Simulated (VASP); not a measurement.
# SiGe2 (P-3m1) in VASP: relaxation of cell and atoms with PBE

Aim: the relaxation of cell and atoms of SiGe2 with PBE.

Program: VASP 6.6.1. These are calculated values, not measurements. Logs are shortened: lines on timing, memory, paths and dates and some standing lists are left out, and cuts for length are marked.

## (1) The cell of the first run

Symmetry: P-3m1, No. 164, trigonal system. The conventional cell has a = 3.821 Å, b = 3.821 Å, c = 9.360 Å, α = 90.00°, β = 90.00°, γ = 120.00°. Si (site symmetry 3m) has 3 Ge at 2.34 Å and 1 Si at 2.34 Å within 3.1 Å. Within 3.1 Å of Ge (site symmetry 3m) lie 4 Ge at 2.34 Å. Within 3.1 Å of Ge (site symmetry 3m) lie 3 Si at 2.34 Å and 1 Ge at 2.34 Å.

## (2) Relaxation of cell and atoms, PBE

File INCAR:

```
PREC = Accurate
ENCUT = 600
EDIFF = 1E-6
ISMEAR = -1
SIGMA = 0.02
LREAL = False
LASPH = True
NELM = 80
ALGO = Normal
ISIF = 3
LWAVE = False
LCHARG = False
GGA = PE
IBRION = 2
NSW = 80
EDIFFG = -0.005
```

File KPOINTS:

```
regular mesh
0
Gamma
  12 12 4
```

File POSCAR:

```
SiGe2
1.0
    3.8212039987      0.0000000000      0.0000000000
   -1.9106019994      3.3092597360      0.0000000000
    0.0000000000      0.0000000000      9.3600000000
Si Ge
2 4
Direct
    0.0000000000      0.0000000000      0.8750000000
    0.0000000000      0.0000000000      0.1250000000
    0.6666666667      0.3333333333      0.5416666667
    0.3333333333      0.6666666667      0.2083333333
    0.6666666667      0.3333333333      0.7916666667
    0.3333333333      0.6666666667      0.4583333333
```

Potentials or basis: VASP PAW PBE potentials, release 64 (Si, Ge_d).

The run is started by

```
cat potpaw_PBE.64/Si/POTCAR potpaw_PBE.64/Ge_d/POTCAR > POTCAR
mpirun -np 1 vasp_std > vasp.out
```

OUTCAR:

```text
PREC = Accurate
   ENCUT = 600
   EDIFF = 1E-6
   ISMEAR = -1
   LREAL = False
   LASPH = True
   NELM = 80
   ISIF = 3
   GGA = PE
   IBRION = 2
   NSW = 80
   EDIFFG = -0.005

 ion  position               nearest neighbor table
   1  0.000  0.000  0.875-   5 2.34   5 2.34   2 2.34   5 2.34
   2  0.000  0.000  0.125-   4 2.34   4 2.34   1 2.34   4 2.34
   3  0.667  0.333  0.542-   6 2.34   5 2.34   6 2.34   6 2.34
   4  0.333  0.667  0.208-   2 2.34   2 2.34   6 2.34   2 2.34
   5  0.667  0.333  0.792-   1 2.34   1 2.34   3 2.34   1 2.34
   6  0.333  0.667  0.458-   3 2.34   4 2.34   3 2.34   3 2.34

  LATTYP: Found a hexagonal cell.
 ALAT       =     3.8212039987
 C/A-ratio  =     2.4494897428

  Lattice vectors:

 A1 = (   3.8212039987,   0.0000000000,   0.0000000000)
 A2 = (  -1.9106019994,   3.3092597360,   0.0000000000)
 A3 = (   0.0000000000,   0.0000000000,   9.3600000000)

Analysis of symmetry for initial positions (statically):
=====================================================================
 Subroutine PRICEL returns:
 Original cell was already a primitive cell.

 Routine SETGRP: Setting up the symmetry group for a
 hexagonal supercell.

 Subroutine GETGRP returns: Found 12 space group operations
 (whereof 12 operations were pure point group operations)
 out of a pool of 24 trial point group operations.

The static configuration has the point symmetry D_3d.

Analysis of symmetry for dynamics (positions and initial velocities):
=====================================================================
 Subroutine PRICEL returns:
 Original cell was already a primitive cell.

 Routine SETGRP: Setting up the symmetry group for a
 hexagonal supercell.

 Subroutine GETGRP returns: Found 12 space group operations
 (whereof 12 operations were pure point group operations)
 out of a pool of 24 trial point group operations.

The dynamic configuration has the point symmetry D_3d.

 Subroutine INISYM returns: Found 12 space group operations
 (whereof 12 operations are pure point group operations),
 and found     1 'primitive' translations

----------------------------------------------------------------------------------------

                                     Primitive cell

  volume of cell :     118.3605

  direct lattice vectors                    reciprocal lattice vectors
     3.821203999  0.000000000  0.000000000     0.261697622  0.151091193  0.000000000
    -1.910601999  3.309259736  0.000000000     0.000000000  0.302182385  0.000000000
     0.000000000  0.000000000  9.360000000     0.000000000  0.000000000  0.106837607

  length of vectors
     3.821203999  3.821203999  9.360000000     0.302182385  0.302182385  0.106837607

  position of ions in fractional coordinates (direct lattice)
     0.000000000  0.000000000  0.875000000
     0.000000000  0.000000000  0.125000000
     0.666666667  0.333333333  0.541666667
     0.333333333  0.666666667  0.208333333
     0.666666667  0.333333333  0.791666667
     0.333333333  0.666666667  0.458333333

  ion indices of the primitive-cell ions
   primitive index   ion index
                 1           1
                 2           2
                 3           3
                 4           4
                 5           5
                 6           6

----------------------------------------------------------------------------------------

 KPOINTS: regular mesh

Automatic generation of k-mesh.
 Grid dimensions read from file:
 generate k-points for:   12   12    4

 Generating k-lattice:

  Cartesian coordinates                     Fractional coordinates (reciprocal lattice)
     0.021808135  0.012590933  0.000000000     0.083333333  0.000000000  0.000000000
     0.000000000  0.025181865  0.000000000     0.000000000  0.083333333  0.000000000
     0.000000000  0.000000000  0.026709402     0.000000000  0.000000000  0.250000000

  Length of vectors
     0.025181865  0.025181865  0.026709402

  Shift w.r.t. Gamma in fractional coordinates (k-lattice)
     0.000000000  0.000000000  0.000000000

 Subroutine IBZKPT returns following result:
 ===========================================

 Found     69 irreducible k-points:

 Following reciprocal coordinates:
            Coordinates               Weight
  0.000000  0.000000  0.000000      1.000000
  0.083333 -0.000000  0.000000      6.000000
  0.166667  0.000000  0.000000      6.000000
  0.250000  0.000000  0.000000      6.000000
  0.333333  0.000000  0.000000      6.000000
  0.416667  0.000000  0.000000      6.000000
[... 16 lines left out ...]
  0.166667  0.000000  0.250000      6.000000
  0.000000  0.166667  0.250000      6.000000
 [... further k-points ...]
   k-points           NKPTS =     69   k-points in BZ     NKDIM =     69   number of bands    NBANDS=     38
   number of dos      NEDOS =    301   number of ions     NIONS =      6
   total plane-waves  NPLWV =  81920
   dimension x,y,z NGX =    32 NGY =   32 NGZ =   80
   dimension x,y,z NGXF=    64 NGYF=   64 NGZF=  160
   ions per type =               2   4
   NGX,Y,Z   is equivalent  to a cutoff of  13.92, 13.92, 14.21 a.u.
   NGXF,Y,Z  is equivalent  to a cutoff of  27.84, 27.84, 28.42 a.u.
 SYSTEM =  unknown system
   PREC   = accura    normal or accurate (medium, high low for compatibility)
   ISTART =      0    job   : 0-new  1-cont  2-samecut
   ICHARG =      2    charge: 1-file 2-atom 10-const
   ISPIN  =      1    spin polarized calculation?
   LNONCOLLINEAR =      F non collinear calculations
   LSORBIT =      F    spin-orbit coupling
   LASPH  =      T    aspherical Exc in radial PAW
   ENCUT  =  600.0 eV  44.10 Ry    6.64 a.u.   7.63  7.63 18.69*2*pi/ulx,y,z
   NELM   =     80;   NELMIN=  2; NELMDL= -5     # of ELM steps
   EDIFF  = 0.1E-05   stopping-criterion for ELM
   LREAL  =      F    real-space projection
   EDIFFG = -.5E-02   stopping-criterion for IOM
   NSW    =     80    number of steps for IOM
   IBRION =      2    ionic relax: 0-MD 1-quasi-New 2-CG
   NFREE  =      1    steps in history (QN), initial steepest desc. (CG)
   ISIF   =      3    stress and relaxation
   ISYM   =      2    0-nonsym 1-usesym 2-fastsym
   POTIM  = 0.5000    time-step for ionic-motion
   TEBEG  =    0.0;   TEEND  =   0.0 temperature during run
   PSTRESS=    0.0 pullay stress
   NELECT =      64.0000    total number of electrons
   NUPDOWN=      -1.0000    fix difference up-down
   EMIN   =  10.00;   EMAX   =-10.00  energy-range for DOS
   EFERMI =   0.00;   METHOD = LEGACY
   ISMEAR =    -1;   SIGMA  =   0.02  broadening in eV -4-tet -1-fermi 0-gaus
   EFERMI_NEDOS =   21; number of points for ismear=-14 and -15
   IALGO  =     38    algorithm
   IMIX   =      4    mixing-type and parameters
     AMIX     =   0.40;   BMIX     =  1.00
     AMIX_MAG =   1.60;   BMIX_MAG =  1.00
  volume/ion in A,a.u.               =      19.73       133.12
  Fermi-wavevector in a.u.,A,eV,Ry     =   1.333724  2.520372 24.202298  1.778819
  Thomas-Fermi vector in A             =   2.462560
   LORBIT       =      0    0 simple, 1 ext, 2 COOP (PROOUT), +10 PAW based schemes
   GGA     = PE    functional components
   LHFCALC =     F    Hartree Fock is set to
   AEXX    =    0.0000 exact exchange contribution
   IVDW    =     0    specifies the selected vdW correction
   LEPSILON=     F    determine dielectric tensor
   LRPA    =     F    only Hartree local field effects (RPA)
 conjugate gradient relaxation of ions
 non-spin polarized calculation
  energy-cutoff  :      600.00
  volume of cell :      118.36
 maximum number of plane-waves:      4015
 NGX is ok and might be reduce to    32
   NGX = 15   NGY = 15   NGZ = 37

--------------------------------------- Ionic step        1  -------------------------------------------

 number of electron      63.9999990 magnetization

 Free energy of the ion-electron system (eV)
  ---------------------------------------------------
  ext. energy  EPLUGINS =         0.00000000
  ---------------------------------------------------
  free energy    TOTEN  =       -28.17861180 eV

  energy without entropy =      -28.17861170  energy(sigma->0) =      -28.17861175

 E-fermi :   6.4972     XC(G=0): -10.2207

 val. band max:        6.2866993446   @ k =   0.0000   0.0000   0.0000
 cond. band min:       6.7281630697   @ k =   0.0000   0.4167   0.2500
 fundamental gap:      0.4414637250
 Fermi energy:         6.4972380286

 k-point     1 :       0.0000    0.0000    0.0000
  band No.  band energies     occupation
      1     -18.6307      2.00000
      2     -18.6307      2.00000
      3     -18.5550      2.00000
      4     -18.5389      2.00000
      5     -18.5389      2.00000
      6     -18.5379      2.00000
[... 2081 lines left out ...]
  FREE ENERGIE OF THE ION-ELECTRON SYSTEM (eV)
  ---------------------------------------------------
  free  energy   TOTEN  =       -28.8012114127 eV

  energy  without entropy=      -28.8012113703  energy(sigma->0) =      -28.80121139

[... ionic steps 4 to 23 ...]

--------------------------------------- Ionic step       24  -------------------------------------------

 number of electron      63.9999989 magnetization

------------------------ aborting loop because EDIFF is reached ----------------------------------------

  FORCE on cell =-STRESS in cart. coord.  units (eV):
  Direction    XX          YY          ZZ          XY          YZ          ZX
  --------------------------------------------------------------------------------------
  -------------------------------------------------------------------------------------
  Total       -0.0402369     -0.0402369     -0.0651751      0.0000000      0.0000000     -0.0000000
  in kB       -0.4762324     -0.4762324     -0.7713938      0.0000000      0.0000000     -0.0000000
  external PRESSURE =      -0.5746196 kB  Pullay stress =       0.0000000 kB
[... 65 lines left out ...]
  energy  without entropy=      -28.8233881627  energy(sigma->0) =      -28.82338820

--------------------------------------- Ionic step       26  -------------------------------------------

 number of electron      63.9999989 magnetization

 Free energy of the ion-electron system (eV)
  ---------------------------------------------------
  ext. energy  EPLUGINS =         0.00000000
  ---------------------------------------------------
  free energy    TOTEN  =       -28.82338830 eV

  energy without entropy =      -28.82338823  energy(sigma->0) =      -28.82338826

 E-fermi :   5.1449     XC(G=0):  -9.6107

 val. band max:        4.9284847667   @ k =   0.0000   0.0000   0.0000
 cond. band min:       5.3721037178   @ k =   0.5000   0.0000   0.5000
 fundamental gap:      0.4436189511
 Fermi energy:         5.1448770926

 k-point     1 :       0.0000    0.0000    0.0000
  band No.  band energies     occupation
      1     -19.6977      2.00000
      2     -19.6977      2.00000
      3     -19.6734      2.00000
      4     -19.6708      2.00000
      5     -19.6343      2.00000
      6     -19.6343      2.00000
[... 1008 lines left out ...]
  FREE ENERGIE OF THE ION-ELECTRON SYSTEM (eV)
  ---------------------------------------------------
  free  energy   TOTEN  =       -28.8233882978 eV

  energy  without entropy=      -28.8233882284  energy(sigma->0) =      -28.82338826

 reached required accuracy - stopping structural energy minimisation
```

Run time: 71 min. Hardware: 1 thread of Oxide Virtual Turin-like, shared host; peak memory 0.45 GiB.

What came out:

- Free energy: -28.8234 eV
- Relaxed volume: 22.56 Å³/atom
- Relaxed cell: a = 3.996 Å, b = 3.996 Å, c = 9.786 Å, α = 90.00°, β = 90.00°, γ = 120.00°
- Space group after relaxing (to 0.1 Å): P-3m1 (No. 164)
- Energy gained by relaxing: 107.5 meV/atom
- Ionic steps: 26
- Pressure after relaxing: 0.0 GPa
- Largest force after relaxing: 0.003 eV/Å
- Band gap on the k mesh: 0.44 eV (least direct gap 0.56 eV)

Forces in eV/Å, atoms in the order of the input:
```
Si   0.000  0.000  0.003
Si   0.000  0.000 -0.003
Ge   0.000  0.000  0.002
Ge   0.000  0.000  0.003
Ge   0.000  0.000 -0.003
Ge   0.000  0.000 -0.002
```

Step by step:
```csv
step,energy change (eV),largest force (eV/Å),pressure (GPa),volume (Å³)
1,0.0000,0.6165,12.66,118.36
2,-0.4440,0.1958,-4.70,147.12
3,-0.6226,0.2995,-0.18,135.70
4,-0.6224,0.3059,-0.08,135.33
5,-0.6350,0.2326,0.10,135.15
6,-0.6415,0.1848,0.29,134.85
7,-0.6433,0.1132,-0.09,135.65
8,-0.6444,0.0650,0.03,135.35
9,-0.6448,0.0103,-0.05,135.41
10,-0.6448,0.0084,-0.02,135.41
11,-0.6448,0.0083,0.00,135.41
12,-0.6448,0.0074,-0.05,135.42
13,-0.6448,0.0072,0.00,135.42
14,-0.6448,0.0057,-0.01,135.42
15,-0.6448,0.0062,-0.02,135.42
16,-0.6448,0.0071,-0.02,135.42
17,-0.6448,0.0065,0.02,135.37
18,-0.6448,0.0083,-0.13,135.40
19,-0.6448,0.0059,0.07,135.38
20,-0.6448,0.0073,-0.02,135.39
21,-0.6448,0.0017,0.14,135.34
22,-0.6448,0.0066,-0.12,135.38
23,-0.6448,0.0027,0.09,135.36
24,-0.6448,0.0051,-0.06,135.37
25,-0.6448,0.0032,-0.02,135.36
26,-0.6448,0.0032,0.00,135.36
```

Final structure:
```xyz
6
Lattice="3.9964 0.0000 0.0000 -1.9982 3.4610 0.0000 0.0000 0.0000 9.7865" Properties=species:S:1:pos:R:3 pbc="T T T"
Si    0.0000    0.0000    8.6049
Si    0.0000    0.0000    1.1816
Ge    1.9982    1.1537    5.3207
Ge    0.0000    2.3073    1.9750
Ge    1.9982    1.1537    7.8115
Ge    0.0000    2.3073    4.4658
```
